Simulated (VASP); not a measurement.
# MoS2 in VASP: single point with r2SCAN

Aim: the single point of MoS2 with r2SCAN.

Everything below comes from runs of VASP 6.6.1. Logs are shortened: lines on timing, memory, paths and dates and some standing lists are left out, and cuts for length are marked.

### 1 The cell of the first run

The cell holds a slab with vacuum, 3 atoms: a = 3.183 Å, b = 3.183 Å, c = 25.207 Å, α = 90.00°, β = 90.00°, γ = 120.00°.

### 2 Single point, r2SCAN

File POSCAR:

```
MoS2
1.0
    3.1834836664      0.0000000000      0.0000000000
   -1.5917418332      2.7569777277      0.0000000000
    0.0000000000      0.0000000000     25.2070757201
S Mo
2 1
Direct
    0.6666666667      0.3333333333      0.5608969334
    0.6666666667      0.3333333333      0.6888723613
    0.3333333333      0.6666666667      0.6281252181
```

File INCAR.step1:

```
SYSTEM = MoS2
PREC = Accurate
ENCUT = 440
ISMEAR = 0
SIGMA = 0.04
LREAL = .FALSE.
LASPH = .TRUE.
NELM = 120
LDIPOL = .TRUE.
IDIPOL = 3
DIPOL = 0.5 0.5 0.626
NBANDS = 20
GGA = PE
ALGO = Normal
EDIFF = 1E-5
LWAVE = .TRUE.
LCHARG = .FALSE.
GGA_COMPAT = .FALSE.
NELMDL = -8
```

File INCAR.step2:

```
SYSTEM = MoS2
PREC = Accurate
ENCUT = 440
EDIFF = 1E-6
ISMEAR = 0
SIGMA = 0.04
LREAL = .FALSE.
LASPH = .TRUE.
NELM = 120
ALGO = Normal
ISIF = 2
LWAVE = .FALSE.
LCHARG = .TRUE.
LDIPOL = .TRUE.
IDIPOL = 3
DIPOL = 0.5 0.5 0.626
METAGGA = R2SCAN
LMIXTAU = .TRUE.
LELF = .TRUE.
LVHAR = .TRUE.
LVACPOTAV = .TRUE.
NBANDS = 20
ISTART = 1
GGA_COMPAT = .FALSE.
```

File KPOINTS:

```
regular mesh
0
G
  12 12 1
  0 0 0
```

Potentials or basis: VASP PAW PBE potentials, release 64 (S, Mo_sv).

Run with:

```bash
$ cat potpaw_PBE.64/S/POTCAR potpaw_PBE.64/Mo_sv/POTCAR > POTCAR
$ cp INCAR.step1 INCAR
$ mpirun -np 1 vasp_std > vasp.out
$ cp INCAR.step2 INCAR
$ mpirun -np 1 vasp_std > vasp.out
```

OUTCAR:

```text
SYSTEM = MoS2
   PREC = Accurate
   ENCUT = 440
   EDIFF = 1E-6
   ISMEAR = 0
   LREAL = .FALSE.
   LASPH = .TRUE.
   NELM = 120
   ISIF = 2
   METAGGA = R2SCAN
   ISTART = 1

 ion  position               nearest neighbor table
   1  0.667  0.333  0.561-   3 2.50   3 2.50   3 2.50
   2  0.667  0.333  0.689-   3 2.39   3 2.39   3 2.39
   3  0.333  0.667  0.628-   2 2.39   2 2.39   2 2.39   1 2.50   1 2.50   1 2.50

  LATTYP: Found a hexagonal cell.
 ALAT       =     3.1834836664
 C/A-ratio  =     7.9180791741

  Lattice vectors:

 A1 = (   3.1834836664,   0.0000000000,   0.0000000000)
 A2 = (  -1.5917418332,   2.7569777277,   0.0000000000)
 A3 = (   0.0000000000,   0.0000000000,  25.2070757201)

Analysis of symmetry for initial positions (statically):
=====================================================================
 Subroutine PRICEL returns:
 Original cell was already a primitive cell.

 Routine SETGRP: Setting up the symmetry group for a
 hexagonal supercell.

 Subroutine GETGRP returns: Found  6 space group operations
 (whereof  6 operations were pure point group operations)
 out of a pool of 24 trial point group operations.

The static configuration has the point symmetry C_3v.

Analysis of symmetry for dynamics (positions and initial velocities):
=====================================================================
 Subroutine PRICEL returns:
 Original cell was already a primitive cell.

 Routine SETGRP: Setting up the symmetry group for a
 hexagonal supercell.

 Subroutine GETGRP returns: Found  6 space group operations
 (whereof  6 operations were pure point group operations)
 out of a pool of 24 trial point group operations.

The dynamic configuration has the point symmetry C_3v.

 Subroutine INISYM returns: Found  6 space group operations
 (whereof  6 operations are pure point group operations),
 and found     1 'primitive' translations

----------------------------------------------------------------------------------------

                                     Primitive cell

  volume of cell :     221.2373

  direct lattice vectors                    reciprocal lattice vectors
     3.183483666  0.000000000  0.000000000     0.314121291  0.181358012  0.000000000
    -1.591741833  2.756977728  0.000000000     0.000000000  0.362716024  0.000000000
     0.000000000  0.000000000 25.207075720     0.000000000  0.000000000  0.039671401

  length of vectors
     3.183483666  3.183483666 25.207075720     0.362716024  0.362716024  0.039671401

  position of ions in fractional coordinates (direct lattice)
     0.666666667  0.333333333  0.560896933
     0.666666667  0.333333333  0.688872361
     0.333333333  0.666666667  0.628125218

  ion indices of the primitive-cell ions
   primitive index   ion index
                 1           1
                 2           2
                 3           3

----------------------------------------------------------------------------------------

 KPOINTS: regular mesh

Automatic generation of k-mesh.
 Grid dimensions read from file:
 generate k-points for:   12   12    1

 Generating k-lattice:

  Cartesian coordinates                     Fractional coordinates (reciprocal lattice)
     0.026176774  0.015113168  0.000000000     0.083333333  0.000000000  0.000000000
     0.000000000  0.030226335  0.000000000     0.000000000  0.083333333  0.000000000
     0.000000000  0.000000000  0.039671401     0.000000000  0.000000000  1.000000000

  Length of vectors
     0.030226335  0.030226335  0.039671401

  Shift w.r.t. Gamma in fractional coordinates (k-lattice)
     0.000000000  0.000000000  0.000000000

 Subroutine IBZKPT returns following result:
 ===========================================

 Found     19 irreducible k-points:

 Following reciprocal coordinates:
            Coordinates               Weight
  0.000000  0.000000  0.000000      1.000000
  0.083333  0.000000  0.000000      6.000000
  0.166667  0.000000  0.000000      6.000000
  0.250000 -0.000000  0.000000      6.000000
  0.333333 -0.000000  0.000000      6.000000
  0.416667  0.000000  0.000000      6.000000
[... 11 lines left out ...]
  0.333333  0.250000  0.000000     12.000000
  0.333333  0.333333  0.000000      2.000000
   k-points           NKPTS =     19   k-points in BZ     NKDIM =     19   number of bands    NBANDS=     20
   number of dos      NEDOS =    301   number of ions     NIONS =      3
   total plane-waves  NPLWV = 103680
   dimension x,y,z NGX =    24 NGY =   24 NGZ =  180
   dimension x,y,z NGXF=    48 NGYF=   48 NGZF=  360
   ions per type =               2   1
   NGX,Y,Z   is equivalent  to a cutoff of  12.53, 12.53, 11.87 a.u.
   NGXF,Y,Z  is equivalent  to a cutoff of  25.07, 25.07, 23.74 a.u.
 SYSTEM =  MoS2
   PREC   = accura    normal or accurate (medium, high low for compatibility)
   ISTART =      1    job   : 0-new  1-cont  2-samecut
   ICHARG =      0    charge: 1-file 2-atom 10-const
   ISPIN  =      1    spin polarized calculation?
   LNONCOLLINEAR =      F non collinear calculations
   LSORBIT =      F    spin-orbit coupling
   LASPH  =      T    aspherical Exc in radial PAW
   ENCUT  =  440.0 eV  32.34 Ry    5.69 a.u.   5.44  5.44 43.11*2*pi/ulx,y,z
   NELM   =    120;   NELMIN=  2; NELMDL=  0     # of ELM steps
   EDIFF  = 0.1E-05   stopping-criterion for ELM
   LREAL  =      F    real-space projection
   EDIFFG = 0.1E-04   stopping-criterion for IOM
   NSW    =      0    number of steps for IOM
   IBRION =     -1    ionic relax: 0-MD 1-quasi-New 2-CG
   NFREE  =      0    steps in history (QN), initial steepest desc. (CG)
   ISIF   =      2    stress and relaxation
   ISYM   =      2    0-nonsym 1-usesym 2-fastsym
   POTIM  = 0.5000    time-step for ionic-motion
   TEBEG  =    0.0;   TEEND  =   0.0 temperature during run
   PSTRESS=    0.0 pullay stress
   NELECT =      26.0000    total number of electrons
   NUPDOWN=      -1.0000    fix difference up-down
   EMIN   =  10.00;   EMAX   =-10.00  energy-range for DOS
   EFERMI =   0.00;   METHOD = LEGACY
   ISMEAR =     0;   SIGMA  =   0.04  broadening in eV -4-tet -1-fermi 0-gaus
   EFERMI_NEDOS =   21; number of points for ismear=-14 and -15
   IALGO  =     38    algorithm
   IMIX   =      4    mixing-type and parameters
     AMIX     =   0.40;   BMIX     =  1.00
     AMIX_MAG =   1.60;   BMIX_MAG =  1.00
  volume/ion in A,a.u.               =      73.75       497.66
  Fermi-wavevector in a.u.,A,eV,Ry     =   0.801887  1.515347  8.748855  0.643023
  Thomas-Fermi vector in A             =   1.909460
   LORBIT       =      0    0 simple, 1 ext, 2 COOP (PROOUT), +10 PAW based schemes
   METAGGA = R2SCAN    functional components
   LHFCALC =     F    Hartree Fock is set to
   AEXX    =    0.0000 exact exchange contribution
   IVDW    =     0    specifies the selected vdW correction
   LEPSILON=     F    determine dielectric tensor
   LRPA    =     F    only Hartree local field effects (RPA)
 non-spin polarized calculation
 Gauss-broadening in eV      SIGMA  =   0.04
  energy-cutoff  :      440.00
  volume of cell :      221.24
 maximum number of plane-waves:      4743
 NGX is ok and might be reduce to    24
   NGX = 11   NGY = 11   NGZ = 87

 dipolmoment           0.000000      0.000000     -0.000088 electrons x Angstroem

 number of electron      26.0000004 magnetization

 dipolmoment           0.000000      0.000000      0.002479 electrons x Angstroem

 Free energy of the ion-electron system (eV)
  ---------------------------------------------------
  ext. energy  EPLUGINS =         0.00000000
  ---------------------------------------------------
  free energy    TOTEN  =       -44.84191336 eV

  energy without entropy =      -44.84191336  energy(sigma->0) =      -44.84191336

 E-fermi :  -2.6984     XC(G=0):  -3.0937

 val. band max:       -3.0079766443   @ k =   0.3333   0.3333   0.0000
 cond. band min:      -1.1573311634   @ k =   0.1667   0.1667   0.0000
 fundamental gap:      1.8506454810
 Fermi energy:        -2.6984021694

 k-point     1 :       0.0000    0.0000    0.0000
  band No.  band energies     occupation
      1     -65.8460      2.00000
      2     -39.2412      2.00000
      3     -39.0239      2.00000
      4     -39.0239      2.00000
      5     -17.6022      2.00000
      6     -16.3847      2.00000
[... 12 lines left out ...]
     19       3.1420      0.00000
     20       3.3556      0.00000

 k-point     2 :       0.0833    0.0000    0.0000
  band No.  band energies     occupation
      1     -65.8433      2.00000
      2     -39.2361      2.00000
      3     -39.0503      2.00000
      4     -39.0299      2.00000
      5     -17.4984      2.00000
      6     -16.3358      2.00000
[... 12 lines left out ...]
     19       3.2795      0.00000
     20       3.5264      0.00000

 k-point     3 :       0.1667    0.0000    0.0000
  band No.  band energies     occupation
      1     -65.8359      2.00000
      2     -39.2221      2.00000
      3     -39.1218      2.00000
      4     -39.0463      2.00000
      5     -17.2038      2.00000
      6     -16.1959      2.00000
[... 12 lines left out ...]
     19       3.6835      0.00000
     20       3.9484      0.00000

 k-point     4 :       0.2500   -0.0000    0.0000
  band No.  band energies     occupation
      1     -65.8258      2.00000
      2     -39.2205      2.00000
      3     -39.2008      2.00000
      4     -39.0687      2.00000
      5     -16.7705      2.00000
      6     -15.9864      2.00000
[... 314 lines left out ...]
 k-point    18 :       0.3333    0.2500    0.0000
  band No.  band energies     occupation
      1     -65.8019      2.00000
      2     -39.3418      2.00000
      3     -39.2255      2.00000
      4     -39.1563      2.00000
      5     -15.6363      2.00000
      6     -15.2518      2.00000
[... 12 lines left out ...]
     19       5.6148      0.00000
     20       6.9164      0.00000

 k-point    19 :       0.3333    0.3333    0.0000
  band No.  band energies     occupation
      1     -65.8005      2.00000
      2     -39.3112      2.00000
      3     -39.2722      2.00000
      4     -39.1537      2.00000
      5     -15.5763      2.00000
      6     -15.1868      2.00000
[... 12 lines left out ...]
     19       4.9578      0.00000
     20       7.2485      0.00000

------------------------ aborting loop because EDIFF is reached ----------------------------------------

  FORCE on cell =-STRESS in cart. coord.  units (eV):
  Direction    XX          YY          ZZ          XY          YZ          ZX
  --------------------------------------------------------------------------------------
  -------------------------------------------------------------------------------------
  Total       -0.9120030     -0.9120030     -3.4091515     -0.0000000     -0.0000000      0.0000000
  in kB       -6.6046300     -6.6046300    -24.6887177     -0.0000000     -0.0000000      0.0000000
  external PRESSURE =     -12.6326592 kB  Pullay stress =       0.0000000 kB

 VOLUME and BASIS-vectors are now :
 -----------------------------------------------------------------------------
  energy-cutoff  :      440.00
  volume of cell :      221.24
      direct lattice vectors                 reciprocal lattice vectors
     3.183483666  0.000000000  0.000000000     0.314121291  0.181358012  0.000000000
    -1.591741833  2.756977728  0.000000000     0.000000000  0.362716024  0.000000000
     0.000000000  0.000000000 25.207075720     0.000000000  0.000000000  0.039671401

 POSITION                                       TOTAL-FORCE (eV/Angst)
 -----------------------------------------------------------------------------------
      1.59174      0.91899     14.13857         0.000000      0.000000      2.088278
      1.59174      0.91899     17.36446        -0.000000      0.000000      0.118735
     -0.00000      1.83799     15.83320         0.000000     -0.000000     -2.207013
 -----------------------------------------------------------------------------------
    total drift:                               -0.000000     -0.000001     -0.000169

  FREE ENERGIE OF THE ION-ELECTRON SYSTEM (eV)
  ---------------------------------------------------
  free  energy   TOTEN  =       -44.8419133558 eV

  energy  without entropy=      -44.8419133558  energy(sigma->0) =      -44.84191336

 vacuum level on the upper side and lower side of the slab         3.128         3.077
```

Wall time 8.3 min (1 thread of Intel Xeon (Emerald Rapids), shared host); peak memory 0.37 GiB.

Results:

| Property | Result |
| --- | --- |
| Free energy | -44.8419 eV |
| Largest force | 2.207 eV/Å |
| Band gap on the k mesh | 1.85 eV (least direct gap 1.86 eV) |

Forces on the atoms (eV/Å):
```
S    0.000  0.000  2.088
S    0.000  0.000  0.119
Mo   0.000  0.000 -2.207
```

Caveat: the PAW data sets were made with another functional, which shifts forces and pressure a little.
